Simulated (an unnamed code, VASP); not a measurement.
# Two plane-wave programs on MgO

```
Mg O
1.0
     0.00000    2.10600    2.10600
     2.10600    0.00000    2.10600
     2.10600    2.10600    0.00000
Mg O
1 1
Direct
  0.00000 0.00000 0.00000
  0.50000 0.50000 0.50000
```

Alike in both runs: task single point; functional LDA; k mesh 8 × 8 × 8; occupations gaussian, width 0.1 eV; no spin polarisation.

|  | VASP | unnamed code |
| --- | --- | --- |
| version | VASP 6.6.1 | unnamed code |
| potentials or method | VASP PAW LDA potentials, release 64 (Mg, O), cutoff 600 eV | scalar-relativistic, plane waves, PAW |
| valence electrons in the cell | 8 | 16 |

|  | VASP | unnamed code | unnamed code less VASP |
| --- | --- | --- | --- |
| gap on the k mesh at the Fermi level (eV) | 4.66 | 4.66 | +0.004 |
| least direct gap on the mesh (eV) | 4.66 | 4.66 | +0.004 |
| pressure (GPa) | -8.0 | -5.9 | +2.08 |

LDA's correlation is that of Perdew and Zunger in VASP and of Perdew and Wang (1992) in the unnamed code. VASP's potentials hold 8 valence electrons a cell and the unnamed code's 16, so a difference there can come from the potentials and not from the codes.

Time and hardware:

|  | VASP | unnamed code |
| --- | --- | --- |
| wall time | not given | 0.42 s |
| run on | 1 core | 4 threads |
| processor | Intel Xeon 6975P-C (Granite Rapids) | Intel Xeon Platinum 8375C (Ice Lake) |
| launch command | `mpirun -np 1 vasp_std > vasp.out` | `dft run input.yaml --threads 4 --pin off --max-ram 10240MiB --backend cpu --events-out ev --progress --plain --runs-dir out` |

Each run was timed once on a shared host, so it is rough. A time includes anything else that the run computed. The unnamed code was a development build. These times show the scale of the cost.
